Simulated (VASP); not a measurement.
# TeO5 (P4/mmm) in VASP: further runs

The runs below take TeO5 through single point, with PBE.

All numbers are computed with VASP 6.6.1; they aren't measurements. Logs are shortened: lines on timing, memory, paths and dates and some standing lists are left out, and cuts for length are marked.

**1. The cell of the first run**

The structure is tetragonal, space group P4/mmm (No. 123). The conventional cell has a = 4.152 Å, b = 4.152 Å, c = 4.000 Å, α = 90.00°, β = 90.00°, γ = 90.00°. Te (site symmetry 4/mmm) has 6 O at 2.00 to 2.08 Å within 2.7 Å. Within 1.6 Å of O (site symmetry 4mm) lie 1 O at 1.18 Å. Within 2.7 Å of O (site symmetry mmm) lie 2 Te at 2.08 Å and 4 O at 2.51 Å. Within 2.7 Å of O (site symmetry 4/mmm) lie 2 Te at 2.00 Å.

**2. Single point, PBE**

File INCAR:

```
SYSTEM = TeO5
PREC     = Accurate       ! precision mode
ENCUT    = 600            ! plane-wave cutoff, eV
EDIFF    = 1E-6           ! SCF threshold, eV
ISMEAR   = 0              ! smearing method
SIGMA    = 0.1            ! smearing width, eV
LREAL    = .FALSE.        ! projectors in reciprocal space
LASPH    = .TRUE.         ! aspherical terms in the spheres
NELM     = 120            ! most SCF steps
ALGO     = Normal         ! electronic algorithm
ISIF     = 2              ! what is computed and relaxed
LWAVE    = .FALSE.        ! write WAVECAR
LCHARG   = .TRUE.         ! write CHGCAR
GGA      = PE             ! functional
LELF     = .TRUE.         ! ELF
LVHAR    = .TRUE.       
NBANDS   = 27             ! bands
GGA_COMPAT= .FALSE.
```

File KPOINTS:

```
regular mesh
0
G
  4 4 4
  0 0 0
```

File POSCAR:

```
TeO5
1.0
    4.1515160839      0.0000000000      0.0000000000
    0.0000000000      4.1515160839      0.0000000000
    0.0000000000      0.0000000000      4.0000277281
Te O
1 5
Direct
    0.0000000000      0.0000000000      0.0000000000
    0.5000000000      0.5000000000      0.6479376044
    0.5000000000      0.5000000000      0.3520623956
    0.5000000000      0.0000000000      0.0000000000
    0.0000000000      0.5000000000      0.0000000000
    0.0000000000      0.0000000000      0.5000000000
```

Potentials or basis: VASP PAW PBE potentials, release 64 (Te, O).

On the command line:

```console
$ cat potpaw_PBE.64/Te/POTCAR potpaw_PBE.64/O/POTCAR > POTCAR
$ mpirun -np 1 vasp_std > vasp.out
```

OUTCAR:

```text
SYSTEM = TeO5
   PREC = Accurate
   ENCUT = 600
   EDIFF = 1E-6
   ISMEAR = 0
   LREAL = .FALSE.
   LASPH = .TRUE.
   NELM = 120
   ISIF = 2
   GGA = PE

 ion  position               nearest neighbor table
   1  0.000  0.000  0.000-   6 2.00   6 2.00   4 2.08   5 2.08   5 2.08   4 2.08
   2  0.500  0.500  0.648-   3 1.18
   3  0.500  0.500  0.352-   2 1.18
   4  0.500  0.000  0.000-   1 2.08   1 2.08
   5  0.000  0.500  0.000-   1 2.08   1 2.08
   6  0.000  0.000  0.500-   1 2.00   1 2.00

  LATTYP: Found a simple tetragonal cell.
 ALAT       =     4.1515160839
 C/A-ratio  =     0.9635101123

  Lattice vectors:

 A1 = (   4.1515160839,   0.0000000000,   0.0000000000)
 A2 = (   0.0000000000,   4.1515160839,   0.0000000000)
 A3 = (   0.0000000000,   0.0000000000,   4.0000277281)

Analysis of symmetry for initial positions (statically):
=====================================================================
 Subroutine PRICEL returns:
 Original cell was already a primitive cell.

 Routine SETGRP: Setting up the symmetry group for a
 simple tetragonal supercell.

 Subroutine GETGRP returns: Found 16 space group operations
 (whereof 16 operations were pure point group operations)
 out of a pool of 16 trial point group operations.

The static configuration has the point symmetry D_4h.

Analysis of symmetry for dynamics (positions and initial velocities):
=====================================================================
 Subroutine PRICEL returns:
 Original cell was already a primitive cell.

 Routine SETGRP: Setting up the symmetry group for a
 simple tetragonal supercell.

 Subroutine GETGRP returns: Found 16 space group operations
 (whereof 16 operations were pure point group operations)
 out of a pool of 16 trial point group operations.

The dynamic configuration has the point symmetry D_4h.

 Subroutine INISYM returns: Found 16 space group operations
 (whereof 16 operations are pure point group operations),
 and found     1 'primitive' translations

----------------------------------------------------------------------------------------

                                     Primitive cell

  volume of cell :      68.9408

  direct lattice vectors                    reciprocal lattice vectors
     4.151516084  0.000000000  0.000000000     0.240875858  0.000000000  0.000000000
     0.000000000  4.151516084  0.000000000     0.000000000  0.240875858  0.000000000
     0.000000000  0.000000000  4.000027728     0.000000000  0.000000000  0.249998267

  length of vectors
     4.151516084  4.151516084  4.000027728     0.240875858  0.240875858  0.249998267

  position of ions in fractional coordinates (direct lattice)
     0.000000000  0.000000000  0.000000000
     0.500000000  0.500000000  0.647937604
     0.500000000  0.500000000  0.352062396
     0.500000000  0.000000000  0.000000000
     0.000000000  0.500000000  0.000000000
     0.000000000  0.000000000  0.500000000

  ion indices of the primitive-cell ions
   primitive index   ion index
                 1           1
                 2           2
                 3           3
                 4           4
                 5           5
                 6           6

----------------------------------------------------------------------------------------

 KPOINTS: regular mesh

Automatic generation of k-mesh.
 Grid dimensions read from file:
 generate k-points for:    4    4    4

 Generating k-lattice:

  Cartesian coordinates                     Fractional coordinates (reciprocal lattice)
     0.060218965  0.000000000  0.000000000     0.250000000  0.000000000  0.000000000
     0.000000000  0.060218965  0.000000000     0.000000000  0.250000000  0.000000000
     0.000000000  0.000000000  0.062499567     0.000000000  0.000000000  0.250000000

  Length of vectors
     0.060218965  0.060218965  0.062499567

  Shift w.r.t. Gamma in fractional coordinates (k-lattice)
     0.000000000  0.000000000  0.000000000

 Subroutine IBZKPT returns following result:
 ===========================================

 Found     18 irreducible k-points:

 Following reciprocal coordinates:
            Coordinates               Weight
  0.000000  0.000000  0.000000      1.000000
  0.250000  0.000000  0.000000      4.000000
  0.500000  0.000000  0.000000      2.000000
  0.250000  0.250000  0.000000      4.000000
  0.500000  0.250000  0.000000      4.000000
  0.500000  0.500000  0.000000      1.000000
[... 10 lines left out ...]
  0.500000  0.250000  0.500000      4.000000
  0.500000  0.500000  0.500000      1.000000
   k-points           NKPTS =     18   k-points in BZ     NKDIM =     18   number of bands    NBANDS=     27
   number of dos      NEDOS =    301   number of ions     NIONS =      6
   total plane-waves  NPLWV =  41472
   dimension x,y,z NGX =    36 NGY =   36 NGZ =   32
   dimension x,y,z NGXF=    72 NGYF=   72 NGZF=   64
   ions per type =               1   5
   NGX,Y,Z   is equivalent  to a cutoff of  14.42, 14.42, 13.30 a.u.
   NGXF,Y,Z  is equivalent  to a cutoff of  28.83, 28.83, 26.60 a.u.
 SYSTEM =  TeO5
   PREC   = accura    normal or accurate (medium, high low for compatibility)
   ISTART =      0    job   : 0-new  1-cont  2-samecut
   ICHARG =      2    charge: 1-file 2-atom 10-const
   ISPIN  =      1    spin polarized calculation?
   LNONCOLLINEAR =      F non collinear calculations
   LSORBIT =      F    spin-orbit coupling
   LASPH  =      T    aspherical Exc in radial PAW
   ENCUT  =  600.0 eV  44.10 Ry    6.64 a.u.   8.29  8.29  7.99*2*pi/ulx,y,z
   NELM   =    120;   NELMIN=  2; NELMDL= -5     # of ELM steps
   EDIFF  = 0.1E-05   stopping-criterion for ELM
   LREAL  =      F    real-space projection
   EDIFFG = 0.1E-04   stopping-criterion for IOM
   NSW    =      0    number of steps for IOM
   IBRION =     -1    ionic relax: 0-MD 1-quasi-New 2-CG
   NFREE  =      0    steps in history (QN), initial steepest desc. (CG)
   ISIF   =      2    stress and relaxation
   ISYM   =      2    0-nonsym 1-usesym 2-fastsym
   POTIM  = 0.5000    time-step for ionic-motion
   TEBEG  =    0.0;   TEEND  =   0.0 temperature during run
   PSTRESS=    0.0 pullay stress
   NELECT =      36.0000    total number of electrons
   NUPDOWN=      -1.0000    fix difference up-down
   EMIN   =  10.00;   EMAX   =-10.00  energy-range for DOS
   EFERMI =   0.00;   METHOD = LEGACY
   ISMEAR =     0;   SIGMA  =   0.10  broadening in eV -4-tet -1-fermi 0-gaus
   EFERMI_NEDOS =   21; number of points for ismear=-14 and -15
   IALGO  =     38    algorithm
   IMIX   =      4    mixing-type and parameters
     AMIX     =   0.40;   BMIX     =  1.00
     AMIX_MAG =   1.60;   BMIX_MAG =  1.00
  volume/ion in A,a.u.               =      11.49        77.54
  Fermi-wavevector in a.u.,A,eV,Ry     =   1.318308  2.491241 23.646050  1.737936
  Thomas-Fermi vector in A             =   2.448287
   LORBIT       =      0    0 simple, 1 ext, 2 COOP (PROOUT), +10 PAW based schemes
   GGA     = PE    functional components
   LHFCALC =     F    Hartree Fock is set to
   AEXX    =    0.0000 exact exchange contribution
   IVDW    =     0    specifies the selected vdW correction
   LEPSILON=     F    determine dielectric tensor
   LRPA    =     F    only Hartree local field effects (RPA)
 non-spin polarized calculation
 Gauss-broadening in eV      SIGMA  =   0.10
  energy-cutoff  :      600.00
  volume of cell :       68.94
 maximum number of plane-waves:      2316
 NGX is ok and might be reduce to    36
   NGX = 17   NGY = 17   NGZ = 15

 number of electron      35.9999997 magnetization

 Free energy of the ion-electron system (eV)
  ---------------------------------------------------
  ext. energy  EPLUGINS =         0.00000000
  ---------------------------------------------------
  free energy    TOTEN  =       -28.84913135 eV

  energy without entropy =      -28.80391496  energy(sigma->0) =      -28.82652316

 E-fermi :   4.2939     XC(G=0): -10.5372

 val. band max:        4.2758494173   @ k =   0.5000   0.0000   0.2500
 cond. band min:       4.3055625745   @ k =   0.2500   0.0000   0.0000
 fundamental gap:      0.0297131572
 Fermi energy:         4.2939080275

 k-point     1 :       0.0000    0.0000    0.0000
  band No.  band energies     occupation
      1     -23.8513      2.00000
      2     -15.6738      2.00000
      3     -12.8582      2.00000
      4     -12.7014      2.00000
      5     -10.0023      2.00000
      6      -4.2494      2.00000
[... 19 lines left out ...]
     26      15.3170      0.00000
     27      15.5819      0.00000

 k-point     2 :       0.2500    0.0000    0.0000
  band No.  band energies     occupation
      1     -23.8467      2.00000
      2     -15.4438      2.00000
      3     -13.2325      2.00000
      4     -12.7289      2.00000
      5      -9.9832      2.00000
      6      -4.6174      2.00000
[... 19 lines left out ...]
     26      15.5169      0.00000
     27      15.7711      0.00000

 k-point     3 :       0.5000    0.0000    0.0000
  band No.  band energies     occupation
      1     -23.8423      2.00000
      2     -15.0973      2.00000
      3     -13.7494      2.00000
      4     -12.7247      2.00000
      5      -9.9639      2.00000
      6      -4.8909      2.00000
[... 19 lines left out ...]
     26      15.4512      0.00000
     27      15.7995      0.00000

 k-point     4 :       0.2500    0.2500    0.0000
  band No.  band energies     occupation
      1     -23.8429      2.00000
      2     -15.2000      2.00000
      3     -13.3377      2.00000
      4     -12.9881      2.00000
      5      -9.9674      2.00000
      6      -5.6762      2.00000
[... 19 lines left out ...]
     26      16.2672      0.00000
     27      16.3209      0.00000
[... 336 lines left out ...]
      4     -13.3032      2.00000
      5     -10.2454      2.00000
      6      -7.9067      2.00000
[... 19 lines left out ...]
     26      17.0830      0.00000
     27      17.1853      0.00000

 k-point    17 :       0.5000    0.2500    0.5000
  band No.  band energies     occupation
      1     -23.8183      2.00000
      2     -13.9572      2.00000
      3     -13.7693      2.00000
      4     -13.6951      2.00000
      5     -10.3135      2.00000
      6      -8.6956      2.00000
[... 19 lines left out ...]
     26      17.0929      0.00000
     27      17.7846      0.00000

 k-point    18 :       0.5000    0.5000    0.5000
  band No.  band energies     occupation
      1     -23.8161      2.00000
      2     -13.6971      2.00000
      3     -13.6971      2.00000
      4     -13.6796      2.00000
      5     -10.4530      2.00000
      6      -9.6408      2.00000
[... 19 lines left out ...]
     26      17.4491      0.00000
     27      17.4491      0.00000

------------------------ aborting loop because EDIFF is reached ----------------------------------------

  FORCE on cell =-STRESS in cart. coord.  units (eV):
  Direction    XX          YY          ZZ          XY          YZ          ZX
  --------------------------------------------------------------------------------------
  -------------------------------------------------------------------------------------
  Total       -0.3048009     -0.3048009      1.5061237      0.0000000     -0.0000000      0.0000000
  in kB       -7.0835415     -7.0835415     35.0021541      0.0000000     -0.0000000      0.0000000
  external PRESSURE =       6.9450237 kB  Pullay stress =       0.0000000 kB

 VOLUME and BASIS-vectors are now :
 -----------------------------------------------------------------------------
  energy-cutoff  :      600.00
  volume of cell :       68.94
      direct lattice vectors                 reciprocal lattice vectors
     4.151516084  0.000000000  0.000000000     0.240875858  0.000000000  0.000000000
     0.000000000  4.151516084  0.000000000     0.000000000  0.240875858  0.000000000
     0.000000000  0.000000000  4.000027728     0.000000000  0.000000000  0.249998267

 POSITION                                       TOTAL-FORCE (eV/Angst)
 -----------------------------------------------------------------------------------
      0.00000      0.00000      0.00000         0.000000      0.000000     -0.000000
      2.07576      2.07576      2.59177         0.000000      0.000000      1.633563
      2.07576      2.07576      1.40826         0.000000     -0.000000     -1.633563
      2.07576      0.00000      0.00000         0.000000      0.000000     -0.000000
      0.00000      2.07576      0.00000         0.000000      0.000000     -0.000000
      0.00000      0.00000      2.00001         0.000000      0.000000     -0.000000
 -----------------------------------------------------------------------------------
    total drift:                                0.000000      0.000000     -0.000000

  FREE ENERGIE OF THE ION-ELECTRON SYSTEM (eV)
  ---------------------------------------------------
  free  energy   TOTEN  =       -28.8491313487 eV

  energy  without entropy=      -28.8039149627  energy(sigma->0) =      -28.82652316
```

It took 44 s on 1 thread of Intel Xeon (Emerald Rapids), shared host; peak memory 0.2 GiB.

What came out:

```
Free energy            : -28.8491 eV
Pressure               : 0.7 GPa
Largest force          : 1.634 eV/Å
Band gap on the k mesh : zero (bands 18 and 19 overlap by 1.20 eV)
```

Forces in eV/Å, atoms in the order of the input:
```
Te   0.000  0.000  0.000
O    0.000  0.000  1.634
O    0.000  0.000 -1.634
O    0.000  0.000  0.000
O    0.000  0.000  0.000
O    0.000  0.000  0.000
```

Levels at points of the mesh, in eV from the Fermi level:
```tsv
k point	band 14	band 15	band 16	band 17	band 18	band 19	band 20	band 21	band 22	band 23
(0.00, 0.00, 0.00)	-1.75	-1.75	-1.73	-1.60	-1.60	-0.49	-0.49	8.28	8.97	8.97
(0.50, 0.00, 0.00)	-2.04	-1.97	-1.69	-1.66	-0.46	0.02	0.37	4.90	7.97	8.98
(0.50, 0.50, 0.00)	-2.50	-2.50	-2.33	-1.07	0.39	0.39	2.18	3.90	3.90	8.02
(0.00, 0.00, 0.50)	-2.68	-2.06	-1.93	-1.93	0.54	0.54	0.55	5.53	7.91	7.91
(0.50, 0.00, 0.50)	-2.50	-2.25	-2.05	-0.69	-0.51	0.57	2.53	3.59	4.51	7.02
(0.50, 0.50, 0.50)	-2.95	-1.06	-0.70	-0.70	-0.66	-0.66	2.66	2.66	3.33	4.41
```

Caveat: the k points lie up to 0.39 Å⁻¹ apart, too coarse for converged energies and pressures of a metal; the standard files for N, O and F lose accuracy on very short bonds; spin-orbit coupling is left out, which moves the levels of the heavy elements; forces of over 1 eV/Å act on the atoms, so gaps and moduli don't describe the material at rest.

**3. Single point, PBE**

This run uses another cell than the first one, of 16.45 Å³/atom.

File INCAR:

```
SYSTEM = TeO5
  ALGO = Normal
  EDIFF = 1E-6
  ENCUT = 600
  GGA = PE
  GGA_COMPAT = .FALSE.
  ISIF = 2
  ISMEAR = 0
  LASPH = .TRUE.
  LCHARG = .FALSE.
  LREAL = .FALSE.
  LWAVE = .FALSE.
  NBANDS = 27
  NELM = 120
  PREC = Accurate
  SIGMA = 0.2
```

File KPOINTS:

```
k-points
0
G
  4 4 4
  0 0 0
```

File POSCAR:

```
TeO5
1.0
    4.9581569781      0.0000000000      0.0000000000
    0.0000000000      4.9581569781      0.0000000000
    0.0000000000      0.0000000000      4.0138214637
Te O
1 5
Direct
    0.0000000000      0.0000000000      0.5000000000
    0.8647972000      0.5000000000      0.5000000000
    0.1352028000      0.5000000000      0.5000000000
    0.5000000000      0.8647972000      0.5000000000
    0.5000000000      0.1352028000      0.5000000000
    0.0000000000      0.0000000000      0.0000000000
```

Potentials or basis: VASP PAW PBE potentials, release 64 (Te, O).

On the command line:

```console
$ cat potpaw_PBE.64/Te/POTCAR potpaw_PBE.64/O/POTCAR > POTCAR
$ mpirun -np 1 vasp_std > vasp.out
```

Wall time 1.7 min (1 thread of Intel Xeon 8481C, shared host); peak memory 0.23 GiB.

The run converged. Its results:

```yaml
Free_energy: -26.7991 eV
Pressure: 0.4 GPa
Largest_force: 0.344 eV/Å
Band_gap_on_the_k_mesh: zero (bands 18 and 19 overlap by 0.38 eV)
```

Forces in eV/Å, atoms in the order of the input:
```
Te   0.000  0.000  0.000
O   -0.344  0.000  0.000
O    0.344  0.000  0.000
O    0.000 -0.344  0.000
O    0.000  0.344  0.000
O    0.000  0.000  0.000
```

Stress tensor (GPa, compression positive):
```
 0.87  0.00  0.00
 0.00  0.87  0.00
 0.00  0.00 -0.68
```

Levels at points of the mesh, in eV from the Fermi level:
| k point | band 15 | band 16 | band 17 | band 18 | band 19 | band 20 | band 21 | band 22 |
| --- | --- | --- | --- | --- | --- | --- | --- | --- |
| (0.00, 0.00, 0.00) | -2.74 | -2.00 | -0.02 | -0.02 | 0.52 | 3.27 | 3.27 | 6.48 |
| (0.50, 0.00, 0.00) | -2.75 | -0.82 | -0.65 | -0.03 | -0.01 | 1.23 | 3.68 | 6.29 |
| (0.50, 0.50, 0.00) | -3.87 | -0.87 | -0.87 | -0.44 | 0.36 | 2.03 | 2.03 | 5.03 |
| (0.00, 0.00, 0.50) | -1.96 | -0.81 | -0.12 | -0.12 | 0.52 | 2.04 | 2.04 | 3.43 |
| (0.50, 0.00, 0.50) | -0.79 | -0.77 | -0.69 | -0.30 | -0.18 | -0.18 | 2.56 | 3.13 |
| (0.50, 0.50, 0.50) | -1.94 | -1.94 | -0.76 | 0.19 | 0.28 | 1.02 | 1.02 | 2.81 |

Caveat: the k points lie up to 0.39 Å⁻¹ apart; spin-orbit coupling is left out, which moves the levels of the heavy elements.

The gap in the log of VASP goes by the Fermi energy; the results here count the filled bands.